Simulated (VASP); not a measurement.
# LaTlCl4 (I4/mmm) in VASP: single point with PBE

Aim: the single point of LaTlCl4 with PBE.

All numbers are computed with VASP 6.6.1; they aren't measurements. Logs are shortened: lines on timing, memory, paths and dates and some standing lists are left out, and cuts for length are marked.

## 1. The cell of the first run

It takes space group I4/mmm (No. 139, tetragonal). The conventional cell has a = 5.174 Å, b = 5.174 Å, c = 14.652 Å, α = 90.00°, β = 90.00°, γ = 90.00°. Within 4.0 Å of La (site symmetry 4/mmm) lie 8 Cl at 3.08 Å and 4 Tl at 3.66 Å. Within 4.0 Å of Tl (site symmetry 4/mmm) lie 8 Cl at 3.08 Å and 4 La at 3.66 Å. Within 4.0 Å of Cl (site symmetry 2mm) lie 2 La at 3.08 Å and 2 Tl at 3.08 Å and 6 Cl at 3.33 to 4.00 Å.

The cell was generated, and may not be a known phase.

## 2. Single point, PBE

The input, INCAR:

```
SYSTEM = LaTlCl4
ALGO = Normal
EDIFF = 1E-6
ENCUT = 500
GGA = PE
GGA_COMPAT = .False.
ISIF = 2
ISMEAR = 0
LASPH = .True.
LCHARG = .False.
LMAXMIX = 6
LREAL = .False.
LWAVE = .False.
NBANDS = 35
NELM = 200
PREC = Accurate
SIGMA = 0.15
```

The input, KPOINTS:

```
k-points
0
Gamma
  3 3 3
  0 0 0
```

The input, POSCAR:

```
LaTlCl4
1.0
   -2.5869919894      2.5869919894      7.3262371154
    2.5869919894     -2.5869919894      7.3262371154
    2.5869919894      2.5869919894     -7.3262371154
La Tl Cl
1 1 4
Direct
    0.0000000000      0.0000000000      0.0000000000
    0.5000000000      0.5000000000      0.0000000000
    0.8863805871      0.3863805871      0.5000000000
    0.3863805871      0.8863805871      0.5000000000
    0.1136194129      0.6136194129      0.5000000000
    0.6136194129      0.1136194129      0.5000000000
```

Potentials or basis: VASP PAW PBE potentials, release 64 (La, Tl_d, Cl).

Command:

```sh
> cat potpaw_PBE.64/La/POTCAR potpaw_PBE.64/Tl_d/POTCAR potpaw_PBE.64/Cl/POTCAR > POTCAR
> mpirun -np 1 vasp_std > vasp.out
```

OUTCAR:

```text
SYSTEM = LaTlCl4
   EDIFF = 1E-6
   ENCUT = 500
   GGA = PE
   ISIF = 2
   ISMEAR = 0
   LASPH = .True.
   LREAL = .False.
   NELM = 200
   PREC = Accurate

 ion  position               nearest neighbor table
   1  0.000  0.000  0.000-   3 3.08   4 3.08   5 3.08   6 3.08   6 3.08   5 3.08   3 3.08   4 3.08
                             2 3.66   2 3.66   2 3.66   2 3.66
   2  0.500  0.500  0.000-   3 3.08   4 3.08   5 3.08   6 3.08   5 3.08   6 3.08   4 3.08   3 3.08
                             1 3.66   1 3.66   1 3.66   1 3.66
   3  0.886  0.386  0.500-   1 3.08   2 3.08   2 3.08   1 3.08
   4  0.386  0.886  0.500-   1 3.08   2 3.08   1 3.08   2 3.08
   5  0.114  0.614  0.500-   1 3.08   2 3.08   1 3.08   2 3.08
   6  0.614  0.114  0.500-   1 3.08   2 3.08   2 3.08   1 3.08

  LATTYP: Found a body centered tetragonal cell.
 ALAT       =     5.1739839788
 C/A-ratio  =     2.8319519911

  Lattice vectors:

 A1 = (  -2.5869919894,   2.5869919894,   7.3262371154)
 A2 = (   2.5869919894,  -2.5869919894,   7.3262371154)
 A3 = (   2.5869919894,   2.5869919894,  -7.3262371154)

Analysis of symmetry for initial positions (statically):
=====================================================================
 Subroutine PRICEL returns:
 Original cell was already a primitive cell.

 Routine SETGRP: Setting up the symmetry group for a
 body centered tetragonal supercell.

 Subroutine GETGRP returns: Found 16 space group operations
 (whereof 16 operations were pure point group operations)
 out of a pool of 16 trial point group operations.

The static configuration has the point symmetry D_4h.

Analysis of symmetry for dynamics (positions and initial velocities):
=====================================================================
 Subroutine PRICEL returns:
 Original cell was already a primitive cell.

 Routine SETGRP: Setting up the symmetry group for a
 body centered tetragonal supercell.

 Subroutine GETGRP returns: Found 16 space group operations
 (whereof 16 operations were pure point group operations)
 out of a pool of 16 trial point group operations.

The dynamic configuration has the point symmetry D_4h.

 Subroutine INISYM returns: Found 16 space group operations
 (whereof 16 operations are pure point group operations),
 and found     1 'primitive' translations

----------------------------------------------------------------------------------------

                                     Primitive cell

  volume of cell :     196.1242

  direct lattice vectors                    reciprocal lattice vectors
    -2.586991989  2.586991989  7.326237115     0.000000000  0.193274661  0.068247859
     2.586991989 -2.586991989  7.326237115     0.193274661  0.000000000  0.068247859
     2.586991989  2.586991989 -7.326237115     0.193274661  0.193274661  0.000000000

  length of vectors
     8.188944094  8.188944094  8.188944094     0.204970400  0.204970400  0.273331647

  position of ions in fractional coordinates (direct lattice)
     0.000000000  0.000000000  0.000000000
     0.500000000  0.500000000  0.000000000
     0.886380587  0.386380587  0.500000000
     0.386380587  0.886380587  0.500000000
     0.113619413  0.613619413  0.500000000
     0.613619413  0.113619413  0.500000000

  ion indices of the primitive-cell ions
   primitive index   ion index
                 1           1
                 2           2
                 3           3
                 4           4
                 5           5
                 6           6

----------------------------------------------------------------------------------------

 KPOINTS: k-points

Automatic generation of k-mesh.
 Grid dimensions read from file:
 generate k-points for:    3    3    3

 Generating k-lattice:

  Cartesian coordinates                     Fractional coordinates (reciprocal lattice)
     0.000000000  0.064424887  0.022749286     0.333333333  0.000000000 -0.000000000
     0.064424887  0.000000000  0.022749286     0.000000000  0.333333333 -0.000000000
     0.064424887  0.064424887  0.000000000     0.000000000  0.000000000  0.333333333

  Length of vectors
     0.068323467  0.068323467  0.091110549

  Shift w.r.t. Gamma in fractional coordinates (k-lattice)
     0.000000000  0.000000000  0.000000000

 Subroutine IBZKPT returns following result:
 ===========================================

 Found      6 irreducible k-points:

 Following reciprocal coordinates:
            Coordinates               Weight
  0.000000  0.000000  0.000000      1.000000
  0.333333 -0.000000  0.000000      8.000000
  0.333333  0.333333  0.000000      8.000000
 -0.333333  0.333333  0.000000      4.000000
 -0.333333  0.333333  0.333333      4.000000
 -0.333333 -0.333333  0.333333      2.000000
   k-points           NKPTS =      6   k-points in BZ     NKDIM =      6   number of bands    NBANDS=     35
   number of dos      NEDOS =    301   number of ions     NIONS =      6
   total plane-waves  NPLWV = 216000
   dimension x,y,z NGX =    60 NGY =   60 NGZ =   60
   dimension x,y,z NGXF=   120 NGYF=  120 NGZF=  120
   ions per type =               1   1   4
   NGX,Y,Z   is equivalent  to a cutoff of  12.18, 12.18, 12.18 a.u.
   NGXF,Y,Z  is equivalent  to a cutoff of  24.36, 24.36, 24.36 a.u.
 SYSTEM =  LaTlCl4
   PREC   = accura    normal or accurate (medium, high low for compatibility)
   ISTART =      0    job   : 0-new  1-cont  2-samecut
   ICHARG =      2    charge: 1-file 2-atom 10-const
   ISPIN  =      1    spin polarized calculation?
   LNONCOLLINEAR =      F non collinear calculations
   LSORBIT =      F    spin-orbit coupling
   LASPH  =      T    aspherical Exc in radial PAW
   ENCUT  =  500.0 eV  36.75 Ry    6.06 a.u.  14.93 14.93 14.93*2*pi/ulx,y,z
   NELM   =    200;   NELMIN=  2; NELMDL= -5     # of ELM steps
   EDIFF  = 0.1E-05   stopping-criterion for ELM
   LREAL  =      F    real-space projection
   EDIFFG = 0.1E-04   stopping-criterion for IOM
   NSW    =      0    number of steps for IOM
   IBRION =     -1    ionic relax: 0-MD 1-quasi-New 2-CG
   NFREE  =      0    steps in history (QN), initial steepest desc. (CG)
   ISIF   =      2    stress and relaxation
   ISYM   =      2    0-nonsym 1-usesym 2-fastsym
   POTIM  = 0.5000    time-step for ionic-motion
   TEBEG  =    0.0;   TEEND  =   0.0 temperature during run
   PSTRESS=    0.0 pullay stress
   NELECT =      52.0000    total number of electrons
   NUPDOWN=      -1.0000    fix difference up-down
   EMIN   =  10.00;   EMAX   =-10.00  energy-range for DOS
   EFERMI =   0.00;   METHOD = LEGACY
   ISMEAR =     0;   SIGMA  =   0.15  broadening in eV -4-tet -1-fermi 0-gaus
   EFERMI_NEDOS =   21; number of points for ismear=-14 and -15
   IALGO  =     38    algorithm
   IMIX   =      4    mixing-type and parameters
     AMIX     =   0.40;   BMIX     =  1.00
     AMIX_MAG =   1.60;   BMIX_MAG =  1.00
  volume/ion in A,a.u.               =      32.69       220.59
  Fermi-wavevector in a.u.,A,eV,Ry     =   1.051717  1.987457 15.049522  1.106109
  Thomas-Fermi vector in A             =   2.186771
   LORBIT       =      0    0 simple, 1 ext, 2 COOP (PROOUT), +10 PAW based schemes
   GGA     = PE    functional components
   LHFCALC =     F    Hartree Fock is set to
   AEXX    =    0.0000 exact exchange contribution
   IVDW    =     0    specifies the selected vdW correction
   LEPSILON=     F    determine dielectric tensor
   LRPA    =     F    only Hartree local field effects (RPA)
 non-spin polarized calculation
 Gauss-broadening in eV      SIGMA  =   0.15
  energy-cutoff  :      500.00
  volume of cell :      196.12
 maximum number of plane-waves:      4988
   NGX = 29   NGY = 29   NGZ = 29

 number of electron      52.0000001 magnetization

 Free energy of the ion-electron system (eV)
  ---------------------------------------------------
  ext. energy  EPLUGINS =         0.00000000
  ---------------------------------------------------
  free energy    TOTEN  =       -24.55761554 eV

  energy without entropy =      -24.55761554  energy(sigma->0) =      -24.55761554

 E-fermi :   2.0024     XC(G=0):  -7.8391

 val. band max:        1.3302843993   @ k =   0.3333   0.3333   0.0000
 cond. band min:       3.4162077370   @ k =   0.3333   0.3333   0.0000
 fundamental gap:      2.0859233378
 Fermi energy:         2.0024189000

 k-point     1 :       0.0000    0.0000    0.0000
  band No.  band energies     occupation
      1     -31.2831      2.00000
      2     -15.0288      2.00000
      3     -14.8975      2.00000
      4     -14.8975      2.00000
      5     -12.8180      2.00000
      6     -12.4128      2.00000
[... 27 lines left out ...]
     34       4.1934      0.00000
     35       4.7306      0.00000

 k-point     2 :       0.3333   -0.0000    0.0000
  band No.  band energies     occupation
      1     -31.2818      2.00000
      2     -15.0992      2.00000
      3     -14.9731      2.00000
      4     -14.8988      2.00000
      5     -12.6115      2.00000
      6     -12.2828      2.00000
[... 27 lines left out ...]
     34       4.0570      0.00000
     35       4.4508      0.00000

 k-point     3 :       0.3333    0.3333    0.0000
  band No.  band energies     occupation
      1     -31.2806      2.00000
      2     -15.0923      2.00000
      3     -15.0828      2.00000
      4     -14.9159      2.00000
      5     -12.3311      2.00000
      6     -12.3019      2.00000
[... 27 lines left out ...]
     34       4.2849      0.00000
     35       4.8269      0.00000

 k-point     4 :      -0.3333    0.3333    0.0000
  band No.  band energies     occupation
      1     -31.2806      2.00000
      2     -15.0931      2.00000
      3     -15.0820      2.00000
      4     -14.9155      2.00000
      5     -12.3447      2.00000
      6     -12.2945      2.00000
[... 27 lines left out ...]
     34       4.2689      0.00000
     35       4.7954      0.00000

 k-point     5 :      -0.3333    0.3333    0.3333
  band No.  band energies     occupation
      1     -31.2818      2.00000
      2     -15.0991      2.00000
      3     -14.9738      2.00000
      4     -14.8988      2.00000
      5     -12.5983      2.00000
      6     -12.2919      2.00000
[... 27 lines left out ...]
     34       4.0495      0.00000
     35       4.4375      0.00000

 k-point     6 :      -0.3333   -0.3333    0.3333
  band No.  band energies     occupation
      1     -31.2831      2.00000
      2     -15.0301      2.00000
      3     -14.8975      2.00000
      4     -14.8975      2.00000
      5     -12.7960      2.00000
      6     -12.4313      2.00000
[... 27 lines left out ...]
     34       4.1958      0.00000
     35       4.7326      0.00000

------------------------ aborting loop because EDIFF is reached ----------------------------------------

  FORCE on cell =-STRESS in cart. coord.  units (eV):
  Direction    XX          YY          ZZ          XY          YZ          ZX
  --------------------------------------------------------------------------------------
  -------------------------------------------------------------------------------------
  Total       -0.1383870     -0.1383870     -0.1384003      0.0000000      0.0000000      0.0000000
  in kB       -1.1305110     -1.1305110     -1.1306195      0.0000000      0.0000000      0.0000000
  external PRESSURE =      -1.1305471 kB  Pullay stress =       0.0000000 kB

 VOLUME and BASIS-vectors are now :
 -----------------------------------------------------------------------------
  energy-cutoff  :      500.00
  volume of cell :      196.12
      direct lattice vectors                 reciprocal lattice vectors
    -2.586991989  2.586991989  7.326237115     0.000000000  0.193274661  0.068247859
     2.586991989 -2.586991989  7.326237115     0.193274661  0.000000000  0.068247859
     2.586991989  2.586991989 -7.326237115     0.193274661  0.193274661  0.000000000

 POSITION                                       TOTAL-FORCE (eV/Angst)
 -----------------------------------------------------------------------------------
      0.00000      0.00000      0.00000        -0.000000     -0.000000      0.000000
      0.00000      0.00000      7.32624        -0.000000     -0.000000      0.000000
      0.00000      2.58699      5.66143         0.000000     -0.000000      0.045942
      2.58699      0.00000      5.66143        -0.000000      0.000000      0.045942
      2.58699      0.00000      1.66481        -0.000000      0.000000     -0.045942
      0.00000      2.58699      1.66481         0.000000     -0.000000     -0.045942
 -----------------------------------------------------------------------------------
    total drift:                               -0.000000     -0.000000      0.000000

  FREE ENERGIE OF THE ION-ELECTRON SYSTEM (eV)
  ---------------------------------------------------
  free  energy   TOTEN  =       -24.5576155379 eV

  energy  without entropy=      -24.5576155379  energy(sigma->0) =      -24.55761554
```

It took 1.8 min on 1 thread of Intel Xeon (Emerald Rapids), shared host; peak memory 0.51 GiB.

What came out:

```yaml
Free_energy: -24.5576 eV
Pressure: -0.1 GPa
Largest_force: 0.046 eV/Å
Band_gap_on_the_k_mesh: 2.09 eV
```

Forces on the atoms (eV/Å):
```
La   0.000  0.000  0.000
Tl   0.000  0.000  0.000
Cl   0.000  0.000  0.046
Cl   0.000  0.000  0.046
Cl   0.000  0.000 -0.046
Cl   0.000  0.000 -0.046
```

Levels at points of the mesh, in eV from the valence-band top:
| k point | band 23 | band 24 | band 25 | band 26 | band 27 | band 28 | band 29 | band 30 |
| --- | --- | --- | --- | --- | --- | --- | --- | --- |
| (0.00, 0.00, 0.00) | -1.25 | -1.24 | -1.23 | -1.23 | 2.11 | 2.17 | 2.17 | 2.19 |

Caveat: the k points lie up to 0.43 Å⁻¹ apart; spin-orbit coupling is left out, which moves the levels of the heavy elements. A k mesh can miss the band edges.
